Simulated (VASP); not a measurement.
# Al26SiN27 (a cell with a defect) in VASP: single point with PBE

Aim: the single point of Al26SiN27 (a cell with a defect) with PBE.

All numbers are computed with VASP 6.6.1; they aren't measurements. Logs are shortened: lines on timing, memory, paths and dates and some standing lists are left out, and cuts for length are marked.

## Step 1: The cell of the first run

The cell holds a defect, 54 atoms: a = 8.354 Å, b = 8.354 Å, c = 8.354 Å, α = 60.00°, β = 60.00°, γ = 60.00°.

## Step 2: Single point, PBE

Contents of INCAR:

```
SYSTEM = Al26SiN27
PREC     = Accurate       ! precision mode
ENCUT    = 520            ! plane-wave cutoff, eV
EDIFF    = 1E-6           ! SCF threshold, eV
ISMEAR   = -1             ! smearing method
SIGMA    = 0.01           ! smearing width, eV
LREAL    = Auto         
LASPH    = .TRUE.         ! aspherical terms in the spheres
NELM     = 120            ! most SCF steps
ALGO     = Normal         ! electronic algorithm
ISIF     = 2              ! what is computed and relaxed
LWAVE    = .FALSE.        ! write WAVECAR
LCHARG   = .TRUE.         ! write CHGCAR
GGA      = PE             ! functional
LELF     = .TRUE.         ! ELF
LVHAR    = .TRUE.       
NELECT   = 216.0        
NBANDS   = 142            ! bands
GGA_COMPAT= .FALSE.
```

Contents of KPOINTS:

```
regular mesh
0
G
  3 3 3
  0 0 0
```

Contents of POSCAR:

```
Al26SiN27
1.0
    0.0000000000      5.9070000000      5.9070000000
    5.9070000000      0.0000000000      5.9070000000
    5.9070000000      5.9070000000      0.0000000000
Si Al N
1 26 27
Direct
    0.0000000000      0.0000000000      0.0000000000
    0.0000000000      0.0000000000      0.3346824725
    0.0000000000      0.0000000000      0.6653175275
    0.0000000000      0.3346824725      0.0000000000
    0.0006049303      0.3331316899      0.3331316899
    0.0000000000      0.3346824725      0.6653175275
    0.0000000000      0.6653175275      0.0000000000
    0.0000000000      0.6653175275      0.3346824725
   -0.0006049303      0.6668683101      0.6668683101
    0.3346824725      0.0000000000      0.0000000000
    0.3331316899      0.0006049303      0.3331316899
    0.3346824725      0.0000000000      0.6653175275
    0.3331316899      0.3331316899      0.0006049303
    0.3331316899      0.3331316899      0.3331316899
    0.3340935527      0.3340935527      0.6659064473
    0.3346824725      0.6653175275      0.0000000000
    0.3340935527      0.6659064473      0.3340935527
    0.3340935527      0.6659064473      0.6659064473
    0.6653175275      0.0000000000      0.0000000000
    0.6653175275      0.0000000000      0.3346824725
    0.6668683101     -0.0006049303      0.6668683101
    0.6653175275      0.3346824725      0.0000000000
    0.6659064473      0.3340935527      0.3340935527
    0.6659064473      0.3340935527      0.6659064473
    0.6668683101      0.6668683101     -0.0006049303
    0.6659064473      0.6659064473      0.3340935527
    0.6668683101      0.6668683101      0.6668683101
    0.1664538535      0.1664538535      0.1664538535
    0.1664538535      0.1664538535      0.5006384395
    0.1611203040      0.1611203040      0.8388796960
    0.1664538535      0.5006384395      0.1664538535
    0.1671374430      0.5000000000      0.5000000000
    0.1671374430      0.5000000000      0.8328625570
    0.1611203040      0.8388796960      0.1611203040
    0.1671374430      0.8328625570      0.5000000000
    0.1611203040      0.8388796960      0.8388796960
    0.5006384395      0.1664538535      0.1664538535
    0.5000000000      0.1671374430      0.5000000000
    0.5000000000      0.1671374430      0.8328625570
    0.5000000000      0.5000000000      0.1671374430
    0.5000000000      0.5000000000      0.5000000000
    0.5000000000      0.5000000000      0.8328625570
    0.5000000000      0.8328625570      0.1671374430
    0.5000000000      0.8328625570      0.5000000000
    0.4993615605      0.8335461465      0.8335461465
    0.8388796960      0.1611203040      0.1611203040
    0.8328625570      0.1671374430      0.5000000000
    0.8388796960      0.1611203040      0.8388796960
    0.8328625570      0.5000000000      0.1671374430
    0.8328625570      0.5000000000      0.5000000000
    0.8335461465      0.4993615605      0.8335461465
    0.8388796960      0.8388796960      0.1611203040
    0.8335461465      0.8335461465      0.4993615605
    0.8335461465      0.8335461465      0.8335461465
```

Potentials or basis: VASP PAW PBE potentials, release 64 (Si, Al, N).

Run with:

```bash
$ cat potpaw_PBE.64/Si/POTCAR potpaw_PBE.64/Al/POTCAR potpaw_PBE.64/N/POTCAR > POTCAR
$ mpirun -np 1 vasp_std > vasp.out
```

OUTCAR:

```text
SYSTEM = Al26SiN27
   PREC = Accurate
   ENCUT = 520
   EDIFF = 1E-6
   ISMEAR = -1
   LREAL = Auto
   LASPH = .TRUE.
   NELM = 120
   ISIF = 2
   GGA = PE
   NELECT = 216.0

 ion  position               nearest neighbor table
   1  0.000  0.000  0.000-  30 1.90  34 1.90  36 1.90  46 1.90  48 1.90  52 1.90  10 2.80  12 2.80
                            16 2.80  19 2.80  20 2.80  22 2.80   2 2.80   3 2.80   4 2.80   6 2.80
   2  0.000  0.000  0.335-  35 1.96  47 1.96  28 1.97  53 1.97  34 1.98  46 1.98   3 2.76   5 2.78
                            11 2.78   9 2.78  21 2.78  17 2.79  23 2.79   8 2.80  20 2.80   4 2.80
   3  0.000  0.000  0.665-  35 1.96  47 1.96  54 1.97  29 1.97  48 1.98  36 1.98   2 2.76   9 2.78
                            21 2.78  11 2.78   5 2.78  18 2.79  24 2.79   7 2.80  19 2.80   1 2.80
   4  0.000  0.335  0.000-  33 1.96  49 1.96  28 1.97  51 1.97  30 1.98  46 1.98   7 2.76   5 2.78
                            13 2.78   9 2.78  25 2.78  23 2.79  15 2.79   2 2.80  22 2.80   1 2.80
   5  0.001  0.333  0.333-  28 1.97  31 1.97  29 1.97  50 1.97  49 1.97  47 1.97  11 2.78  13 2.78
                            14 2.78   4 2.78   2 2.78   6 2.78   7 2.78   8 2.78   3 2.78  23 2.79
   6  0.000  0.335  0.665-  32 1.96  50 1.96  29 1.97  51 1.97  30 1.98  48 1.98   8 2.76  14 2.78
                            27 2.78   5 2.78   9 2.78  24 2.79  15 2.79   3 2.80  22 2.80   4 2.80
   7  0.000  0.665  0.000-  33 1.96  49 1.96  54 1.97  31 1.97  52 1.98  36 1.98   4 2.76   9 2.78
                            25 2.78  13 2.78   5 2.78  18 2.79  26 2.79   8 2.80  19 2.80   1 2.80
   8  0.000  0.665  0.335-  32 1.96  50 1.96  31 1.97  53 1.97  52 1.98  34 1.98   6 2.76  14 2.78
                            27 2.78   5 2.78   9 2.78  26 2.79  17 2.79   7 2.80  20 2.80   1 2.80
   9  0.999  0.667  0.667-  54 1.97  51 1.97  53 1.97  32 1.97  35 1.97  33 1.97  21 2.78  25 2.78
[... 62 lines left out ...]
  53  0.834  0.834  0.499-   8 1.97  20 1.97   2 1.97  27 1.97  21 1.97   9 1.97
  54  0.834  0.834  0.834-   3 1.97   7 1.97  19 1.97   9 1.97  21 1.97  25 1.97

  LATTYP: Found a face centered cubic cell.
 ALAT       =    11.8140000000

  Lattice vectors:

 A1 = (   0.0000000000,   5.9070000000,   5.9070000000)
 A2 = (   5.9070000000,   0.0000000000,   5.9070000000)
 A3 = (   5.9070000000,   5.9070000000,   0.0000000000)

Analysis of symmetry for initial positions (statically):
=====================================================================
 Subroutine PRICEL returns:
 Original cell was already a primitive cell.

 Routine SETGRP: Setting up the symmetry group for a
 face centered cubic supercell.

 Subroutine GETGRP returns: Found 48 space group operations
 (whereof 48 operations were pure point group operations)
 out of a pool of 48 trial point group operations.

The static configuration has the point symmetry O_h .

Analysis of symmetry for dynamics (positions and initial velocities):
=====================================================================
 Subroutine PRICEL returns:
 Original cell was already a primitive cell.
[... 207 lines left out ...]
   EFERMI_NEDOS =   21; number of points for ismear=-14 and -15
   IALGO  =     38    algorithm
   IMIX   =      4    mixing-type and parameters
     AMIX     =   0.40;   BMIX     =  1.00
     AMIX_MAG =   1.60;   BMIX_MAG =  1.00
  volume/ion in A,a.u.               =       7.63        51.51
  Fermi-wavevector in a.u.,A,eV,Ry     =   1.319823  2.494104 23.700443  1.741933
  Thomas-Fermi vector in A             =   2.449694
   LORBIT       =      0    0 simple, 1 ext, 2 COOP (PROOUT), +10 PAW based schemes
   GGA     = PE    functional components
   LHFCALC =     F    Hartree Fock is set to
   AEXX    =    0.0000 exact exchange contribution
   IVDW    =     0    specifies the selected vdW correction
   LEPSILON=     F    determine dielectric tensor
   LRPA    =     F    only Hartree local field effects (RPA)
 non-spin polarized calculation
  energy-cutoff  :      520.00
  volume of cell :      412.22
 maximum number of plane-waves:     11146
 NGX is ok and might be reduce to    64

 number of electron     215.9999993 magnetization

 Free energy of the ion-electron system (eV)
  ---------------------------------------------------
  ext. energy  EPLUGINS =         0.00000000
  ---------------------------------------------------
  free energy    TOTEN  =      -401.94258342 eV

  energy without entropy =     -401.94258342  energy(sigma->0) =     -401.94258342

 E-fermi :  11.2653     XC(G=0): -12.6534

 val. band max:       11.0276413065   @ k =   0.0000   0.0000   0.0000
 cond. band min:      15.8849449688   @ k =   0.0000   0.0000   0.0000
 fundamental gap:      4.8573036623
 Fermi energy:        11.2653126261

 k-point     1 :       0.0000    0.0000    0.0000
  band No.  band energies     occupation
      1      -7.3641      2.00000
      2      -5.6323      2.00000
      3      -5.0805      2.00000
      4      -5.0805      2.00000
      5      -5.0805      2.00000
      6      -4.9469      2.00000
[... 481 lines left out ...]
    119      18.6108      0.00000
    120      18.7195      0.00000
 [bands above 120 left out]

------------------------ aborting loop because EDIFF is reached ----------------------------------------

  FORCE on cell =-STRESS in cart. coord.  units (eV):
  Direction    XX          YY          ZZ          XY          YZ          ZX
  --------------------------------------------------------------------------------------
  -------------------------------------------------------------------------------------
  Total       59.9547905     59.9547905     59.9547905      0.0000000      0.0000000     -0.0000000
  in kB      233.0255620    233.0255620    233.0255620      0.0000000      0.0000000     -0.0000000
  external PRESSURE =     233.0255620 kB  Pullay stress =       0.0000000 kB

 VOLUME and BASIS-vectors are now :
 -----------------------------------------------------------------------------
  energy-cutoff  :      520.00
  volume of cell :      412.22
      direct lattice vectors                 reciprocal lattice vectors
     0.000000000  5.907000000  5.907000000    -0.084645336  0.084645336  0.084645336
     5.907000000  0.000000000  5.907000000     0.084645336 -0.084645336  0.084645336
     5.907000000  5.907000000  0.000000000     0.084645336  0.084645336 -0.084645336

 POSITION                                       TOTAL-FORCE (eV/Angst)
 -----------------------------------------------------------------------------------
      0.00000      0.00000      0.00000         0.000000     -0.000000      0.000000
      1.97697      1.97697      0.00000        -0.000752     -0.000752      0.000000
      3.93003      3.93003      0.00000         0.000752      0.000752      0.000000
      1.97697      0.00000      1.97697        -0.000752     -0.000000     -0.000752
      3.93562      1.97138      1.97138         0.001348     -0.001348     -0.001348
      5.90700      3.93003      1.97697         0.000000      0.000752     -0.000752
[... 46 lines left out ...]
      7.87349      7.87349      9.84751        -0.001892     -0.001892      0.001892
      9.84751      9.84751      9.84751         0.001892      0.001892      0.001892
 -----------------------------------------------------------------------------------
    total drift:                                0.000000      0.000000      0.000000

  FREE ENERGIE OF THE ION-ELECTRON SYSTEM (eV)
  ---------------------------------------------------
  free  energy   TOTEN  =      -401.9425834160 eV

  energy  without entropy=     -401.9425834160  energy(sigma->0) =     -401.94258342
```

It took 18 min on 1 thread of Oxide Virtual Turin-like, shared host; peak memory 0.6 GiB.

Results:

```
Free energy   : -401.9426 eV
Largest force : 0.007 eV/Å
```

Forces on the atoms (eV/Å):
```
Si   0.000  0.000  0.000
Al  -0.001 -0.001  0.000
Al   0.001  0.001  0.000
Al  -0.001  0.000 -0.001
Al   0.001 -0.001 -0.001
Al   0.000  0.001 -0.001
Al   0.001  0.000  0.001
Al   0.000 -0.001  0.001
Al  -0.001  0.001  0.001
Al   0.000 -0.001 -0.001
Al  -0.001  0.001 -0.001
Al   0.001  0.000 -0.001
Al  -0.001 -0.001  0.001
Al   0.001  0.001  0.001
Al   0.000  0.000  0.007
Al   0.001 -0.001  0.000
Al   0.000  0.007  0.000
Al  -0.007  0.000  0.000
Al   0.000  0.001  0.001
Al  -0.001  0.000  0.001
Al   0.001 -0.001  0.001
Al  -0.001  0.001  0.000
Al   0.007  0.000  0.000
Al   0.000 -0.007  0.000
Al   0.001  0.001 -0.001
Al   0.000  0.000 -0.007
Al  -0.001 -0.001 -0.001
N   -0.002 -0.002 -0.002
N    0.002  0.002 -0.002
N    0.000  0.000  0.005
N    0.002 -0.002  0.002
N    0.000 -0.002 -0.002
N    0.002  0.000 -0.002
N    0.000  0.005  0.000
N    0.002 -0.002  0.000
N   -0.005  0.000  0.000
N   -0.002  0.002  0.002
N   -0.002  0.000 -0.002
N    0.000  0.002 -0.002
N   -0.002 -0.002  0.000
N    0.000  0.000  0.000
N    0.002  0.002  0.000
N    0.000 -0.002  0.002
N    0.002  0.000  0.002
N    0.002 -0.002 -0.002
N    0.005  0.000  0.000
N   -0.002  0.002  0.000
N    0.000 -0.005  0.000
N   -0.002  0.000  0.002
N    0.000  0.002  0.002
N   -0.002  0.002 -0.002
N    0.000  0.000 -0.005
N   -0.002 -0.002  0.002
N    0.002  0.002  0.002
```

Levels at points of the mesh, in eV from the Fermi level:
| k point | band 104 | band 105 | band 106 | band 107 | band 108 | band 109 | band 110 | band 111 | band 112 | band 113 |
| --- | --- | --- | --- | --- | --- | --- | --- | --- | --- | --- |
| (0.00, 0.00, 0.00) | -1.12 | -1.12 | -0.24 | -0.24 | -0.24 | 4.62 | 5.88 | 5.88 | 5.88 | 6.02 |

Caveat: the cell carries a net charge on a neutralising background, which shifts energy and pressure; the cell is charged against a uniform background, so pressure and absolute levels hang on convention.
